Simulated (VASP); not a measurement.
Input of a VASP 6.6.1 run:

Contents of INCAR:

```
SYSTEM = Cr
  PREC = Accurate
  ENCUT = 520
  EDIFF = 1E-6
  ISMEAR = -1
  SIGMA = 0.1
  LREAL = .FALSE.
  LASPH = .TRUE.
  NELM = 60
  ALGO = Normal
  ISIF = 2
  LWAVE = .FALSE.
  LCHARG = .FALSE.
  GGA = RE
  NBANDS = 25
```

Contents of KPOINTS:

```
regular mesh
0
G
  10 10 15
  0 0 0
```

Contents of POSCAR:

```
Cr
1.0
    4.3644342077      0.0000000000      0.0000000000
   -2.1822171038      3.7797108970      0.0000000000
    0.0000000000      0.0000000000      2.3639782735
Cr
3
Direct
    0.0000000000      1.0000000000      0.0000000000
    0.3333333333      0.6666666667      0.5000000000
    0.6666666667      0.3333333333      0.5000000000
```

Potentials or basis: VASP PAW PBE potentials, release 64 (Cr_pv).

Run with:

```bash
$ cat potpaw_PBE.64/Cr_pv/POTCAR > POTCAR
$ mpirun -np 1 vasp_std > vasp.out
```

(1) Estimate the band gap on the k mesh.

(2) Estimate the pressure.

Results:

(1) zero (bands 18 and 19 overlap by 0.54 eV).

(2) -14.9 GPa.

Caveat: the cell stands under tension; the PAW data sets were made with another functional, which shifts forces and pressure a little; the run has no spin polarisation.

Timing: the revPBE single point behind this (3 atoms in its input) took 32 s (wall time) on one MPI rank of Intel Xeon 6975P-C (Granite Rapids). The host was shared, so the time is rough.
